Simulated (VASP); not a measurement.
Write the native input for VASP 6.6.1 that does the following.

```yaml
Task: single point
Functional: r2SCAN
Dispersion: rVV10
Potentials_or_basis: VASP PAW PBE potentials, release 64 (Bi_d, S)
Cutoff: 520 eV
k_mesh: 12 × 12 × 2
Occupations: fermi-dirac, width 0.03 eV
Spin: no spin polarisation
Dipole_correction: no
Further_INCAR_settings: ALGO = Normal; EDIFF = 1e-07; NBANDS = 36
```

BiS2:

```
Bi S
1.0
     3.89938    0.00000    0.00000
    -1.94969    3.37696    0.00000
     0.00000    0.00000   11.08107
Bi S
2 4
Direct
  0.66667 0.33333 0.25000
  0.33333 0.66667 0.75000
  0.33333 0.66667 0.40023
  0.66667 0.33333 0.90023
  0.33333 0.66667 0.09977
  0.66667 0.33333 0.59977
```

These files were run (other wordings do the same):

POSCAR

```
BiS2
1.0
    3.8993769948      0.0000000000      0.0000000000
   -1.9496884974      3.3769595364      0.0000000000
    0.0000000000      0.0000000000     11.0810692891
Bi S
2 4
Direct
    0.6666666667      0.3333333333      0.2500000000
    0.3333333333      0.6666666667      0.7500000000
    0.3333333333      0.6666666667      0.4002311774
    0.6666666667      0.3333333333      0.9002311774
    0.3333333333      0.6666666667      0.0997688226
    0.6666666667      0.3333333333      0.5997688226
```

INCAR.step1

```
SYSTEM = BiS2
PREC     = Accurate       ! precision mode
ENCUT    = 520            ! plane-wave cutoff, eV
ISMEAR   = -1             ! smearing method
SIGMA    = 0.03           ! smearing width, eV
LREAL    = .False.        ! projectors in reciprocal space
LASPH    = .True.         ! aspherical terms in the spheres
NELM     = 100            ! most SCF steps
NBANDS   = 36             ! bands
GGA      = PE             ! functional
ALGO     = Normal         ! electronic algorithm
EDIFF    = 1E-4           ! SCF threshold, eV
LWAVE    = .True.         ! write WAVECAR
LCHARG   = .False.        ! write CHGCAR
```

INCAR.step2

```
SYSTEM = BiS2
PREC     = Accurate       ! precision mode
ENCUT    = 520            ! plane-wave cutoff, eV
EDIFF    = 1E-7           ! SCF threshold, eV
ISMEAR   = -1             ! smearing method
SIGMA    = 0.03           ! smearing width, eV
LREAL    = .False.        ! projectors in reciprocal space
LASPH    = .True.         ! aspherical terms in the spheres
NELM     = 100            ! most SCF steps
ALGO     = Normal         ! electronic algorithm
ISIF     = 2              ! what is computed and relaxed
LWAVE    = .False.        ! write WAVECAR
LCHARG   = .False.        ! write CHGCAR
METAGGA  = R2SCAN         ! meta-GGA
LMIXTAU  = .True.       
LUSE_VDW = .True.       
IVDW_NL  = 2            
BPARAM   = 11.95        
CPARAM   = 0.0093       
NBANDS   = 36             ! bands
ISTART   = 1
```

KPOINTS

```
regular mesh
0
Gamma
  12 12 2
  0 0 0
```

Potentials or basis: VASP PAW PBE potentials, release 64 (Bi_d, S).

The run is started by

```sh
$ cat potpaw_PBE.64/Bi_d/POTCAR potpaw_PBE.64/S/POTCAR > POTCAR
$ cp INCAR.step1 INCAR
$ mpirun -np 1 vasp_std > vasp.out
$ cp INCAR.step2 INCAR
$ mpirun -np 1 vasp_std > vasp.out
```

It gave:

```json
{
  "Pressure": "0.1 GPa",
  "Largest force": "0.018 eV/Å",
  "Band gap on the k mesh": "zero (bands 27 and 28 overlap by 1.28 eV)"
}
```

Caveat: the PAW data sets were made with another functional, which shifts forces and pressure a little; spin-orbit coupling is left out, which moves the levels of the heavy elements.

Wall time 31 min on 1 thread of Intel Xeon 8259CL (shared host), peak memory 0.66 GiB.
